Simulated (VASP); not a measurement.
# PbS in VASP: single point with HSE06

Aim: the single point of PbS with HSE06.

All numbers are computed with VASP 6.6.1; they aren't measurements. Logs are shortened: lines on timing, memory, paths and dates and some standing lists are left out, and cuts for length are marked.

## (1) The cell of the first run

The cell holds a slab with vacuum, 4 atoms: a = 4.217 Å, b = 4.216 Å, c = 28.867 Å, α = 90.00°, β = 90.00°, γ = 90.00°.

## (2) Single point, HSE06

Input file POSCAR:

```
PbS
1.0
    4.2169522659      0.0000000000      0.0000000000
    0.0000000000      4.2158819089      0.0000000000
    0.0000000000      0.0000000000     28.8670375036
Pb S
2 2
Direct
    0.0511194397      0.0000000000      0.3786676966
    0.5511194397      0.5000000000      0.2795224622
    0.5488805603      0.5000000000      0.3716141904
    0.0488805603      0.0000000000      0.2865759684
```

Input file INCAR.step1:

```
SYSTEM = PbS
ALGO = Normal ; DIPOL = 0.5 0.5 0.329
EDIFF = 1E-5 ; ENCUT = 400
GGA = PE ; GGA_COMPAT = .False.
IDIPOL = 3 ; ISIF = 2
ISMEAR = 0 ; LASPH = .True.
LCHARG = .False. ; LDIPOL = .True.
LREAL = .False. ; LWAVE = .True.
NBANDS = 28 ; NELM = 120
NELMDL = -8 ; PREC = Accurate
SIGMA = 0.01
```

Input file INCAR.step2:

```
SYSTEM = PbS
ALGO = Normal ; DIPOL = 0.5 0.5 0.329
EDIFF = 1E-6 ; ENCUT = 400
GGA = PE ; GGA_COMPAT = .False.
HFSCREEN = 0.2079 ; IDIPOL = 3
ISIF = 2 ; ISMEAR = 0
ISTART = 1 ; LASPH = .True.
LCHARG = .False. ; LDIPOL = .True.
LHFCALC = .True. ; LREAL = .False.
LWAVE = .False. ; NBANDS = 28
NELM = 120 ; PREC = Accurate
PRECFOCK = Normal ; SIGMA = 0.01
```

Input file KPOINTS:

```
k-points
0
Gamma
  4 4 1
  0 0 0
```

Potentials or basis: VASP PAW PBE potentials, release 64 (Pb_d, S).

The run is started by

```
$ cat potpaw_PBE.64/Pb_d/POTCAR potpaw_PBE.64/S/POTCAR > POTCAR
$ cp INCAR.step1 INCAR
$ mpirun -np 1 vasp_std > vasp.out
$ cp INCAR.step2 INCAR
$ mpirun -np 1 vasp_std > vasp.out
```

OUTCAR:

```text
SYSTEM = PbS
   EDIFF = 1E-6
   ENCUT = 400
   GGA = PE
   HFSCREEN = 0.2079
   ISIF = 2
   ISMEAR = 0
   ISTART = 1
   LASPH = .True.
   LHFCALC = .True.
   LREAL = .False.
   NELM = 120
   PREC = Accurate
   PRECFOCK = Normal

 ion  position               nearest neighbor table
   1  0.051  0.000  0.379-   4 2.66   3 2.98   3 2.98   3 3.00   3 3.00   2 4.13   2 4.13   2 4.13
                             2 4.13
   2  0.551  0.500  0.280-   3 2.66   4 2.98   4 2.98   4 3.00   4 3.00   1 4.13   1 4.13   1 4.13
                             1 4.13
   3  0.549  0.500  0.372-   2 2.66   1 2.98   1 2.98   1 3.00   1 3.00
   4  0.049  0.000  0.287-   1 2.66   2 2.98   2 2.98   2 3.00   2 3.00

  LATTYP: Found a simple orthorhombic cell.
 ALAT       =     4.2158819089
 B/A-ratio  =     1.0002538869
 C/A-ratio  =     6.8472120727

  Lattice vectors:

 A1 = (   0.0000000000,  -4.2158819089,   0.0000000000)
 A2 = (   4.2169522659,   0.0000000000,   0.0000000000)
 A3 = (   0.0000000000,   0.0000000000,  28.8670375036)

Analysis of symmetry for initial positions (statically):
=====================================================================
 Subroutine PRICEL returns:
 Original cell was already a primitive cell.

 Routine SETGRP: Setting up the symmetry group for a
 simple orthorhombic supercell.

 Subroutine GETGRP returns: Found  4 space group operations
 (whereof  2 operations were pure point group operations)
 out of a pool of  8 trial point group operations.

The static configuration has the point symmetry C_1h.
 The point group associated with its full space group is C_2v.

Analysis of symmetry for dynamics (positions and initial velocities):
=====================================================================
 Subroutine PRICEL returns:
 Original cell was already a primitive cell.

 Routine SETGRP: Setting up the symmetry group for a
 simple orthorhombic supercell.

 Subroutine GETGRP returns: Found  4 space group operations
 (whereof  2 operations were pure point group operations)
 out of a pool of  8 trial point group operations.

The dynamic configuration has the point symmetry C_1h.
 The point group associated with its full space group is C_2v.

 Subroutine INISYM returns: Found  4 space group operations
 (whereof  2 operations are pure point group operations),
 and found     1 'primitive' translations

----------------------------------------------------------------------------------------

                                     Primitive cell

  volume of cell :     513.2032
[... 93 lines left out ...]
   EFERMI_NEDOS =   21; number of points for ismear=-14 and -15
   IALGO  =     38    algorithm
   IMIX   =      1    mixing-type and parameters
     AMIX     =   0.40;   BMIX     =  1.00
     AMIX_MAG =   1.60;   BMIX_MAG =  1.00
  volume/ion in A,a.u.               =     128.30       865.82
  Fermi-wavevector in a.u.,A,eV,Ry     =   0.699302  1.321490  6.653574  0.489024
  Thomas-Fermi vector in A             =   1.783144
   LORBIT       =      0    0 simple, 1 ext, 2 COOP (PROOUT), +10 PAW based schemes
   GGA     = PE    functional components
   LHFCALC =     T    Hartree Fock is set to
   PRECFOCK=normal    Normal, Fast or Accurate (Low or Medium for compatibility)
   ENCUT4O =  -1.0   cutoff for four orbital integrals eV
   NKREDX  =     1    reduce k-point grid by
   NKREDY  =     1    reduce k-point grid by
   NKREDZ  =     1    reduce k-point grid by
   AEXX    =    0.2500 exact exchange contribution
   HFSCREEN=    0.2079 screening length (either q_TF or 0.3 A-1)
   HFSCREENC=   0.2079 screening length for correlation (either q_TF or 0.3 A-1)
   ENCUTFOCK=  -1.0 apply spherical cutoff to Coloumb kernel
   IVDW    =     0    specifies the selected vdW correction
   LEPSILON=     F    determine dielectric tensor
   LRPA    =     F    only Hartree local field effects (RPA)
 non-spin polarized calculation
 Gauss-broadening in eV      SIGMA  =   0.01
  energy-cutoff  :      400.00
  volume of cell :      513.20
 maximum number of plane-waves:      9356
 NGX is ok and might be reduce to    28
  NGX = 24; NGY = 24; NGZ =144

 number of electron      40.0000015 magnetization

 dipolmoment           0.000000      0.000000     -0.000021 electrons x Angstroem

 Free energy of the ion-electron system (eV)
  ---------------------------------------------------
  ext. energy  EPLUGINS =         0.00000000
  ---------------------------------------------------
  free energy    TOTEN  =       -20.63837276 eV

  energy without entropy =      -20.63837276  energy(sigma->0) =      -20.63837276

 E-fermi :  -3.0974     XC(G=0):  -2.1231

 val. band max:       -3.1526099900   @ k =   0.5000   0.0000   0.0000
 cond. band min:      -0.4031528633   @ k =   0.0000   0.0000   0.0000
 fundamental gap:      2.7494571267
 Fermi energy:        -3.0973911368

 k-point     1 :       0.0000    0.0000    0.0000
  band No.  band energies     occupation
      1     -20.8679      2.00000
      2     -20.7502      2.00000
      3     -20.7336      2.00000
      4     -20.7281      2.00000
      5     -20.7204      2.00000
      6     -20.7027      2.00000
[... 268 lines left out ...]
     27       4.6932      0.00000
     28       4.6932      0.00000

------------------------ aborting loop because EDIFF is reached ----------------------------------------

 vacuum level on the upper side and lower side of the slab       (xc-potential included)        -0.118        -0.118

  FORCE on cell =-STRESS in cart. coord.  units (eV):
  Direction    XX          YY          ZZ          XY          YZ          ZX
  --------------------------------------------------------------------------------------
  -------------------------------------------------------------------------------------
  Total       -0.2374756     -0.2302837     -0.4505459      0.0000000      0.0000000      0.0000000
  in kB       -0.7413789     -0.7189265     -1.4065666      0.0000000      0.0000000      0.0000000
  external PRESSURE =      -0.9556240 kB  Pullay stress =       0.0000000 kB

 VOLUME and BASIS-vectors are now :
 -----------------------------------------------------------------------------
  energy-cutoff  :      400.00
  volume of cell :      513.20
      direct lattice vectors                 reciprocal lattice vectors
     4.216952266  0.000000000  0.000000000     0.237138089  0.000000000  0.000000000
     0.000000000  4.215881909  0.000000000     0.000000000  0.237198295  0.000000000
     0.000000000  0.000000000 28.867037504     0.000000000  0.000000000  0.034641587

 POSITION                                       TOTAL-FORCE (eV/Angst)
 -----------------------------------------------------------------------------------
      0.21557      0.00000     10.93101         0.001029      0.000000     -0.096226
      2.32404      2.10794      8.06899         0.001029      0.000000      0.096226
      2.31460      2.10794     10.72740        -0.001029      0.000000     -0.062476
      0.20613      0.00000      8.27260        -0.001029      0.000000      0.062476
 -----------------------------------------------------------------------------------
    total drift:                                0.001351     -0.000001     -0.000014

  FREE ENERGIE OF THE ION-ELECTRON SYSTEM (eV)
  ---------------------------------------------------
  free  energy   TOTEN  =       -20.6383727616 eV

  energy  without entropy=      -20.6383727616  energy(sigma->0) =      -20.63837276

 vacuum level on the upper side and lower side of the slab         1.803         1.803
```

OUTCAR.step1:

```text
SYSTEM = PbS
   EDIFF = 1E-5
   ENCUT = 400
   GGA = PE
   ISIF = 2
   ISMEAR = 0
   LASPH = .True.
[... 504 lines left out ...]
      2.31460      2.10794     10.72740         0.001400      0.000000      0.138424
      0.20613      0.00000      8.27260         0.001400      0.000000     -0.138424
 -----------------------------------------------------------------------------------
    total drift:                                0.001361     -0.000000      0.000125

  FREE ENERGIE OF THE ION-ELECTRON SYSTEM (eV)
  ---------------------------------------------------
  free  energy   TOTEN  =       -17.3061319139 eV

  energy  without entropy=      -17.3061319139  energy(sigma->0) =      -17.30613191

 vacuum level on the upper side and lower side of the slab         1.925         1.925
```

Wall time 39 min (1 thread of Intel Xeon 8259CL, shared host); peak memory 0.58 GiB.

Results:

```yaml
Free_energy: -20.6384 eV
Largest_force: 0.096 eV/Å
Band_gap_on_the_k_mesh: 2.75 eV (least direct gap 2.83 eV)
```

Forces in eV/Å, atoms in the order of the input:
```
Pb   0.001  0.000 -0.096
Pb   0.001  0.000  0.096
S   -0.001  0.000 -0.062
S   -0.001  0.000  0.062
```

Caveat: the PAW data sets were made with another functional, which shifts forces and pressure a little; spin-orbit coupling is left out, which moves the levels of the heavy elements.
